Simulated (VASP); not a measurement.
# CrB5 (P6/mmm) in VASP: a series of runs, part 3 of 3

VASP 6.6.1. The steps go on from the part before.

## Step 4: Single point, PBE, collinear spin, ferromagnetic start

This run uses another cell than the first one, of 8.45 Å³/atom.

File INCAR:

```
PREC = Accurate
ENCUT = 520
EDIFF = 1E-6
ISMEAR = 0
SIGMA = 0.1
LREAL = False
LASPH = True
NELM = 150
ALGO = Normal
ISIF = 2
LWAVE = False
LCHARG = False
ISPIN = 2
MAGMOM = 3 0 0 0 0 0
LORBIT = 11
LMAXMIX = 4
GGA = PE
NBANDS = 26
```

File KPOINTS:

```
Automatic mesh
0
Gamma
  6 6 6
```

File POSCAR:

```
CrB5
1.0
    3.9678156500      0.0000000000      0.0000000000
   -1.9839078200      3.4362291500      0.0000000000
    0.0000000000      0.0000000000      3.7164329900
Cr B
1 5
Direct
    0.0000000000      0.0000000000      0.5000000000
    0.3333333300      0.6666666700      0.2351585100
    0.6666666700      0.3333333300      0.2351585100
    0.6666666700      0.3333333300      0.7648414900
    0.3333333300      0.6666666700      0.7648414900
    0.0000000000      0.0000000000      0.0000000000
```

Potentials or basis: VASP PAW PBE potentials, release 64 (Cr_pv, B).

The run is started by

```
> cat potpaw_PBE.64/Cr_pv/POTCAR potpaw_PBE.64/B/POTCAR > POTCAR
> mpirun -np 1 vasp_std > vasp.out
```

OUTCAR:

```text
PREC = Accurate
   ENCUT = 520
   EDIFF = 1E-6
   ISMEAR = 0
   LREAL = False
   LASPH = True
   NELM = 150
   ISIF = 2
   ISPIN = 2
   LORBIT = 11
   GGA = PE

 ion  position               nearest neighbor table
   1  0.000  0.000  0.500-   6 1.86   6 1.86   4 2.49   5 2.49   2 2.49   3 2.49   2 2.49   5 2.49
                             3 2.49   4 2.49   3 2.49   4 2.49   2 2.49   5 2.49
   2  0.333  0.667  0.235-   5 1.75   5 1.97   1 2.49   1 2.49   1 2.49
   3  0.667  0.333  0.235-   4 1.75   4 1.97   1 2.49   1 2.49   1 2.49
   4  0.667  0.333  0.765-   3 1.75   3 1.97   1 2.49   1 2.49   1 2.49
   5  0.333  0.667  0.765-   2 1.75   2 1.97   1 2.49   1 2.49   1 2.49
   6  0.000  0.000  0.000-   1 1.86   1 1.86

  LATTYP: Found a hexagonal cell.
 ALAT       =     3.9678156500
 C/A-ratio  =     0.9366445717

  Lattice vectors:

 A1 = (   3.9678156500,   0.0000000000,   0.0000000000)
 A2 = (  -1.9839078200,   3.4362291500,   0.0000000000)
 A3 = (   0.0000000000,   0.0000000000,   3.7164329900)

Analysis of symmetry for initial positions (statically):
=====================================================================
 Subroutine PRICEL returns:
 Original cell was already a primitive cell.

 Routine SETGRP: Setting up the symmetry group for a
 hexagonal supercell.

 Subroutine GETGRP returns: Found 24 space group operations
 (whereof 24 operations were pure point group operations)
 out of a pool of 24 trial point group operations.

The static configuration has the point symmetry D_6h.

Analysis of symmetry for dynamics (positions and initial velocities):
=====================================================================
 Subroutine PRICEL returns:
 Original cell was already a primitive cell.

 Routine SETGRP: Setting up the symmetry group for a
 hexagonal supercell.

 Subroutine GETGRP returns: Found 24 space group operations
 (whereof 24 operations were pure point group operations)
 out of a pool of 24 trial point group operations.

The dynamic configuration has the point symmetry D_6h.

Analysis of structural, dynamic, and magnetic symmetry:
=====================================================================
 Subroutine PRICEL returns:
 Original cell was already a primitive cell.

 Routine SETGRP: Setting up the symmetry group for a
 hexagonal supercell.

 Subroutine GETGRP returns: Found 24 space group operations
 (whereof 24 operations were pure point group operations)
 out of a pool of 24 trial point group operations.

The overall configuration has the point symmetry D_6h.

 Subroutine INISYM returns: Found 24 space group operations
 (whereof 24 operations are pure point group operations),
 and found     1 'primitive' translations

----------------------------------------------------------------------------------------

                                     Primitive cell

  volume of cell :      50.6711

  direct lattice vectors                    reciprocal lattice vectors
     3.967815650  0.000000000  0.000000000     0.252027838  0.145508340  0.000000000
    -1.983907820  3.436229150  0.000000000     0.000000000  0.291016680  0.000000000
     0.000000000  0.000000000  3.716432990     0.000000000  0.000000000  0.269075213

  length of vectors
     3.967815650  3.967815647  3.716432990     0.291016680  0.291016680  0.269075213

[... 95 lines left out ...]
   ISYM   =      2    0-nonsym 1-usesym 2-fastsym
   POTIM  = 0.5000    time-step for ionic-motion
   TEBEG  =    0.0;   TEEND  =   0.0 temperature during run
   PSTRESS=    0.0 pullay stress
   NELECT =      27.0000    total number of electrons
   NUPDOWN=      -1.0000    fix difference up-down
   EMIN   =  10.00;   EMAX   =-10.00  energy-range for DOS
   EFERMI =   0.00;   METHOD = LEGACY
   ISMEAR =     0;   SIGMA  =   0.10  broadening in eV -4-tet -1-fermi 0-gaus
   EFERMI_NEDOS =   21; number of points for ismear=-14 and -15
   IALGO  =     38    algorithm
   IMIX   =      4    mixing-type and parameters
     AMIX     =   0.40;   BMIX     =  1.00
     AMIX_MAG =   1.60;   BMIX_MAG =  1.00
  volume/ion in A,a.u.               =       8.45        56.99
  Fermi-wavevector in a.u.,A,eV,Ry     =   1.327220  2.508081 23.966823  1.761512
  Thomas-Fermi vector in A             =   2.456548
   LORBIT       =     11    0 simple, 1 ext, 2 COOP (PROOUT), +10 PAW based schemes
   GGA     = PE    functional components
   LHFCALC =     F    Hartree Fock is set to
   AEXX    =    0.0000 exact exchange contribution
   IVDW    =     0    specifies the selected vdW correction
   LEPSILON=     F    determine dielectric tensor
   LRPA    =     F    only Hartree local field effects (RPA)
 spin polarized calculation
 Gauss-broadening in eV      SIGMA  =   0.10
  energy-cutoff  :      520.00
  volume of cell :       50.67
 maximum number of plane-waves:      1392
 NGX is ok and might be reduce to    30
   NGX = 15   NGY = 15   NGZ = 13

 number of electron      27.0000006 magnetization       0.5083634

 Free energy of the ion-electron system (eV)
  ---------------------------------------------------
  ext. energy  EPLUGINS =         0.00000000
  ---------------------------------------------------
  free energy    TOTEN  =       -36.76553047 eV

  energy without entropy =      -36.74865358  energy(sigma->0) =      -36.75709203

 E-fermi :   6.8487     XC(G=0): -12.1682

 val. band max:        6.8436631708   @ k =   0.3333  -0.0000   0.3333
 cond. band min:       6.8649874637   @ k =   0.3333   0.3333   0.3333
 fundamental gap:      0.0213242930
 Fermi energy:         6.8486812759

 spin component 1

 k-point     1 :       0.0000    0.0000    0.0000
  band No.  band energies     occupation
      1     -35.8643      1.00000
      2     -35.8643      1.00000
      3     -35.5980      1.00000
      4      -6.5824      1.00000
      5       0.2548      1.00000
      6       2.2246      1.00000
[... 661 lines left out ...]
     24      15.2352      0.00000
     25      15.5176      0.00000

 [... further k-points ...]

 spin component 2

 k-point     1 :       0.0000    0.0000    0.0000
  band No.  band energies     occupation
      1     -35.3124      1.00000
      2     -35.3124      1.00000
      3     -35.2777      1.00000
      4      -6.5672      1.00000
      5       0.3010      1.00000
      6       2.3146      1.00000
[... 661 lines left out ...]
     24      15.3114      0.00000
     25      15.5113      0.00000

 [... further k-points ...]

 [bands above 25 left out]

------------------------ aborting loop because EDIFF is reached ----------------------------------------

  FORCE on cell =-STRESS in cart. coord.  units (eV):
  Direction    XX          YY          ZZ          XY          YZ          ZX
  --------------------------------------------------------------------------------------
  -------------------------------------------------------------------------------------
  Total       -9.9778612     -9.9778612      4.9636022     -0.0000000      0.0000000      0.0000000
  in kB     -315.4918391   -315.4918390    156.9450552     -0.0000005      0.0000000      0.0000000
  external PRESSURE =    -158.0128743 kB  Pullay stress =       0.0000000 kB

 VOLUME and BASIS-vectors are now :
 -----------------------------------------------------------------------------
  energy-cutoff  :      520.00
  volume of cell :       50.67
      direct lattice vectors                 reciprocal lattice vectors
     3.967815650  0.000000000  0.000000000     0.252027838  0.145508340  0.000000000
    -1.983907820  3.436229150  0.000000000     0.000000000  0.291016680  0.000000000
     0.000000000  0.000000000  3.716432990     0.000000000  0.000000000  0.269075213

 POSITION                                       TOTAL-FORCE (eV/Angst)
 -----------------------------------------------------------------------------------
      0.00000      0.00000      1.85822         0.000000      0.000000      0.000000
     -0.00000      2.29082      0.87395        -0.000000      0.000000      0.985948
      1.98391      1.14541      0.87395         0.000000      0.000000      0.985948
      1.98391      1.14541      2.84248         0.000000     -0.000000     -0.985948
     -0.00000      2.29082      2.84248        -0.000000     -0.000000     -0.985948
      0.00000      0.00000      0.00000         0.000000      0.000000      0.000000
 -----------------------------------------------------------------------------------
    total drift:                               -0.000000     -0.000000      0.000000

  FREE ENERGIE OF THE ION-ELECTRON SYSTEM (eV)
  ---------------------------------------------------
  free  energy   TOTEN  =       -36.7655304730 eV

  energy  without entropy=      -36.7486535825  energy(sigma->0) =      -36.75709203

 total charge

# of ion       s       p       d       tot
------------------------------------------
    1        0.377   6.426   4.467  11.270
    2        0.688   0.966   0.000   1.654
    3        0.688   0.966   0.000   1.654
    4        0.688   0.966   0.000   1.654
    5        0.688   0.966   0.000   1.654
    6        0.797   0.962   0.000   1.758
--------------------------------------------------
tot          3.927  11.250   4.467  19.644

 magnetization (x)

# of ion       s       p       d       tot
------------------------------------------
    1        0.009   0.016   0.468   0.493
    2       -0.004   0.000   0.000  -0.004
    3       -0.004   0.000   0.000  -0.004
    4       -0.004   0.000   0.000  -0.004
    5       -0.004   0.000   0.000  -0.004
    6        0.004  -0.006   0.000  -0.002
--------------------------------------------------
tot         -0.002   0.011   0.468   0.477
```

Wall time 88 s (1 thread of Intel Xeon Platinum 8488C (Sapphire Rapids), shared host); peak memory 0.21 GiB.

What came out:

```
Free energy                                           : -36.7655 eV
Pressure                                              : -15.8 GPa
Largest force                                         : 0.986 eV/Å
Net moment                                            : 0.51 μB per cell
Site moments                                          : Cr +0.49; B -0.00 μB
Valence electrons inside the program's atomic spheres : Cr 11.27; B 1.65, 1.76 (each value once)
```

Forces on the atoms (eV/Å):
```
Cr   0.000  0.000  0.000
B    0.000  0.000  0.986
B    0.000  0.000  0.986
B    0.000  0.000 -0.986
B    0.000  0.000 -0.986
B    0.000  0.000  0.000
```

Levels at points of the mesh, in eV from the Fermi level:
Spin up:
```
           k point  band 10  band 11  band 12  band 13  band 14  band 15  band 16  band 17  band 18  band 19
(0.00, 0.00, 0.00)    -2.85    -2.13    -2.13    -0.87    -0.48    -0.48     1.86     1.86     3.47     3.47
(0.50, 0.00, 0.00)    -2.73    -1.35    -1.23    -1.12    -0.55     2.20     3.21     3.63     4.30     4.30
(0.00, 0.00, 0.50)    -2.96    -2.76    -2.30    -1.56    -1.56    -0.38     2.83     2.83     3.59     3.59
(0.50, 0.00, 0.50)    -3.50    -2.20    -0.86    -0.30    -0.09     1.83     2.44     4.34     5.22     5.55
```
Spin down:
| k point | band 10 | band 11 | band 12 | band 13 | band 14 | band 15 | band 16 | band 17 |
| --- | --- | --- | --- | --- | --- | --- | --- | --- |
| (0.00, 0.00, 0.00) | -2.76 | -2.10 | -2.10 | -0.87 | -0.15 | -0.15 | 2.29 | 2.29 |
| (0.50, 0.00, 0.00) | -2.60 | -1.32 | -0.99 | -0.87 | -0.11 | 2.62 | 3.46 | 3.64 |
| (0.00, 0.00, 0.50) | -2.76 | -2.75 | -2.32 | -1.58 | -1.58 | -0.36 | 2.93 | 2.93 |
| (0.50, 0.00, 0.50) | -3.35 | -2.17 | -0.57 | 0.18 | 0.19 | 2.11 | 2.83 | 4.33 |

Caveat: the cell stands under tension; a cell with one magnetic atom can't hold antiferromagnetic order, which such compounds often take.

## Step 5: Relaxation of cell and atoms, PBE

File INCAR:

```
SYSTEM = CrB5
ALGO = Normal
EDIFF = 1E-7
EDIFFG = -0.01
ENCUT = 600
GGA = PE
IBRION = 2
ISIF = 3
ISMEAR = 0
LASPH = .TRUE.
LCHARG = .FALSE.
LREAL = .FALSE.
LWAVE = .FALSE.
NELM = 100
NSW = 100
PREC = Accurate
SIGMA = 0.1
```

File KPOINTS:

```
k-points
0
G
  12 12 10
  0 0 0
```

File POSCAR:

```
CrB5
1.0
    3.3449771723      0.0000000000      0.0000000000
   -1.6724885861      2.8968352063      0.0000000000
    0.0000000000      0.0000000000      4.1924113423
Cr B
1 5
Direct
    0.0000000000      0.0000000000      0.5000000000
    0.3333333333      0.6666666667      0.2130170424
    0.6666666667      0.3333333333      0.2130170424
    0.6666666667      0.3333333333      0.7869829576
    0.3333333333      0.6666666667      0.7869829576
    0.0000000000      0.0000000000      0.0000000000
```

The run is started by

```
> cat potpaw_PBE.64/Cr_pv/POTCAR potpaw_PBE.64/B/POTCAR > POTCAR
> mpirun -np 1 vasp_std > vasp.out
```

Wall time 5.2 min (1 thread of Intel Xeon Platinum 8488C (Sapphire Rapids), shared host); peak memory 0.24 GiB.

Results (log left out):

| Quantity | Value |
| --- | --- |
| Free energy | -39.0912 eV |
| Relaxed volume | 6.75 Å³/atom |
| Relaxed cell | a = 3.331 Å, b = 3.331 Å, c = 4.217 Å, α = 90.00°, β = 90.00°, γ = 120.00° |
| Space group after relaxing (to 0.1 Å) | P6/mmm (No. 191) |
| Energy gained by relaxing | 0.4 meV/atom |
| Ionic steps | 6 |
| Pressure after relaxing | 0.0 GPa |
| Band gap on the k mesh | zero (an odd number of electrons rules out a gap without spin polarisation) |

Forces on the atoms (eV/Å):
```
Cr   0.000  0.000  0.000
B    0.000  0.000 -0.002
B    0.000  0.000 -0.002
B    0.000  0.000  0.002
B    0.000  0.000  0.002
B    0.000  0.000  0.000
```

The path:
```csv
step,energy change (eV),largest force (eV/Å),pressure (GPa),volume (Å³)
1,0.0000,0.0261,-0.18,40.62
2,-0.0021,0.0212,-0.30,40.58
3,-0.0023,0.0416,-0.34,40.56
4,-0.0025,0.0090,0.39,40.46
5,-0.0025,0.0156,0.24,40.48
6,-0.0026,0.0022,0.04,40.51
```

Final structure:
```
Cr B
1.0
     3.33055    0.00000    0.00000
    -1.66527    2.88434    0.00000
     0.00000    0.00000    4.21739
Cr B
1 5
Direct
  0.00000 0.00000 0.50000
  0.33333 0.66667 0.21276
  0.66667 0.33333 0.21276
  0.66667 0.33333 0.78724
  0.33333 0.66667 0.78724
  0.00000 0.00000 0.00000
```

Levels at points of the mesh, in eV from the Fermi level:
```csv
k point,band 12,band 13,band 14,band 15,band 16,band 17
"(0.00, 0.00, 0.00)",-1.81,-1.81,-0.49,0.16,0.16,1.00
"(0.50, 0.00, 0.00)",-3.65,-0.15,-0.05,2.42,2.69,3.36
"(0.00, 0.00, 0.50)",-3.70,-2.01,-0.46,1.69,1.69,1.69
"(0.50, 0.00, 0.50)",-2.78,-0.07,-0.04,0.80,2.03,3.92
```

Caveat: the run has no spin polarisation.

## Step 6: Relaxation of cell and atoms, PBE, collinear spin, ferromagnetic start

This run uses another cell than the first one, of 8.45 Å³/atom.

File INCAR:

```
SYSTEM = CrB5
ALGO = Normal
EDIFF = 1E-7
EDIFFG = -0.04
ENCUT = 600
GGA = PE
IBRION = 2
ISIF = 3
ISMEAR = 0
ISPIN = 2
LASPH = .TRUE.
LCHARG = .FALSE.
LMAXMIX = 4
LORBIT = 11
LREAL = .FALSE.
LWAVE = .FALSE.
MAGMOM = 3 0 0 0 0 0
NELM = 150
NSW = 90
PREC = Accurate
SIGMA = 0.1
```

File KPOINTS:

```
k-points
0
G
  6 6 6
  0 0 0
```

File POSCAR:

```
CrB5
1.0
    3.9678156500      0.0000000000      0.0000000000
   -1.9839078200      3.4362291500      0.0000000000
    0.0000000000      0.0000000000      3.7164329900
Cr B
1 5
Direct
    0.0000000000      0.0000000000      0.5000000000
    0.3333333300      0.6666666700      0.2351585100
    0.6666666700      0.3333333300      0.2351585100
    0.6666666700      0.3333333300      0.7648414900
    0.3333333300      0.6666666700      0.7648414900
    0.0000000000      0.0000000000      0.0000000000
```

Potentials or basis: VASP PAW PBE potentials, release 64 (Cr_pv, B).

The run is started by

```
> cat potpaw_PBE.64/Cr_pv/POTCAR potpaw_PBE.64/B/POTCAR > POTCAR
> mpirun -np 1 vasp_std > vasp.out
```

Run time: 12 min. Hardware: 1 thread of Intel Xeon Platinum 8488C (Sapphire Rapids), shared host; peak memory 0.24 GiB.

The run converged. Its results:

| Property | Result |
| --- | --- |
| Free energy | -39.1100 eV |
| Relaxed volume | 6.77 Å³/atom |
| Relaxed cell | a = 3.347 Å, b = 3.347 Å, c = 4.189 Å, α = 90.00°, β = 90.00°, γ = 120.00° |
| Space group after relaxing (to 0.1 Å) | P6/mmm (No. 191) |
| Energy gained by relaxing | 390.2 meV/atom |
| Ionic steps | 14 |
| Pressure after relaxing | 0.0 GPa |
| Largest force after relaxing | 0.028 eV/Å |
| Net moment | 0.00 μB per cell |
| Valence electrons inside the program's atomic spheres | Cr 11.37; B 1.85, 1.69 (each value once) |

Forces in eV/Å, atoms in the order of the input:
```
Cr   0.000  0.000  0.000
B    0.000  0.000  0.028
B    0.000  0.000  0.028
B    0.000  0.000 -0.028
B    0.000  0.000 -0.028
B    0.000  0.000  0.000
```

Stress tensor (GPa, compression positive):
```
-0.36  0.00  0.00
 0.00 -0.36  0.00
 0.00  0.00  0.61
```

The path:
```
step  energy change (eV)  largest force (eV/Å)  pressure (GPa)  volume (Å³)
   1              0.0000                0.9863          -15.82        50.67
   2             -1.4572                0.2152          -12.04        44.57
   3             -1.6565                0.8265           -4.15        42.23
   4             -1.6764                0.9829           -0.57        41.41
   5             -1.9310                1.0428            0.45        40.67
   6             -2.1772                0.4640           18.09        38.35
   7             -2.2630                0.6001            7.62        39.43
   8             -2.2794                0.3551           10.39        39.12
   9             -2.2678                0.6284           -6.14        41.83
  10             -2.3371                0.1168            1.75        40.38
  11             -2.3371                0.1072            1.91        40.35
  12             -2.3404                0.1012           -0.84        40.71
  13             -2.3409                0.0445           -0.08        40.61
  14             -2.3414                0.0279           -0.04        40.64
```

Final structure:
```
Cr B
1.0
     3.34679    0.00000    0.00000
    -1.67339    2.89840    0.00000
     0.00000    0.00000    4.18907
Cr B
1 5
Direct
  0.00000 0.00000 0.50000
  0.33333 0.66667 0.21285
  0.66667 0.33333 0.21285
  0.66667 0.33333 0.78715
  0.33333 0.66667 0.78715
  0.00000 0.00000 0.00000
```

Levels at points of the mesh, in eV from the Fermi level:
Spin up:
| k point | band 11 | band 12 | band 13 | band 14 | band 15 | band 16 | band 17 | band 18 |
| --- | --- | --- | --- | --- | --- | --- | --- | --- |
| (0.00, 0.00, 0.00) | -1.84 | -1.76 | -1.76 | -0.59 | 0.29 | 0.29 | 1.08 | 1.08 |
| (0.50, 0.00, 0.00) | -4.13 | -3.64 | -0.14 | -0.07 | 2.50 | 2.78 | 3.29 | 3.46 |
| (0.00, 0.00, 0.50) | -3.66 | -3.66 | -1.75 | -0.54 | 1.56 | 1.80 | 1.80 | 3.58 |
| (0.50, 0.00, 0.50) | -3.35 | -2.60 | -0.06 | -0.04 | 0.89 | 2.19 | 4.14 | 4.41 |
Spin down:
```csv
k point,band 11,band 12,band 13,band 14,band 15,band 16,band 17,band 18
"(0.00, 0.00, 0.00)",-1.84,-1.76,-1.76,-0.59,0.29,0.29,1.08,1.08
"(0.50, 0.00, 0.00)",-4.13,-3.64,-0.14,-0.07,2.50,2.78,3.29,3.46
"(0.00, 0.00, 0.50)",-3.66,-3.66,-1.75,-0.54,1.56,1.80,1.80,3.58
"(0.50, 0.00, 0.50)",-3.35,-2.60,-0.06,-0.04,0.89,2.19,4.14,4.41
```

Caveat: the volume moved by over 15 % at a fixed basis, so the end points are rough.

## Step 7: Summary

```csv
task,spin,cell,k mesh,cutoff (eV),gap on the mesh (eV),pressure (GPa),moment (μB),largest force (eV/Å)
single point,"collinear, ferromagnetic start","a = 3.345, b = 3.345, c = 4.192 Å, angles 90.0, 90.0, 120.0°, 6 atoms, atomic positions A",6 × 6 × 6,520,none,1.2,1.13,0.24
single point,off,"a = 3.332, b = 3.332, c = 4.216 Å, angles 90.0, 90.0, 120.0°, 6 atoms, atomic positions A",12 × 12 × 10,520,none,0.2,-,0.02
single point,"collinear, ferromagnetic start","a = 3.968, b = 3.968, c = 3.716 Å, angles 90.0, 90.0, 120.0°, 6 atoms, atomic positions B",6 × 6 × 6,520,none,-15.8,0.51,0.99
relaxation of cell and atoms,off,"relaxed from a = 3.345, b = 3.345, c = 4.192 Å, angles 90.0, 90.0, 120.0°, 6 atoms, atomic positions A",12 × 12 × 10,600,none,0.0,-,-
```

Alike in all rows: level PBE; potentials or basis VASP PAW PBE potentials, release 64 (Cr_pv, B); smearing gaussian 0.1 eV.

Caveats: some runs use coarse meshes; a cell with one magnetic atom can't hold antiferromagnetic order, which such compounds often take (at least some runs); the cell stands under tension (at least some runs).

Absolute energies hang on the potentials; compare differences alone.
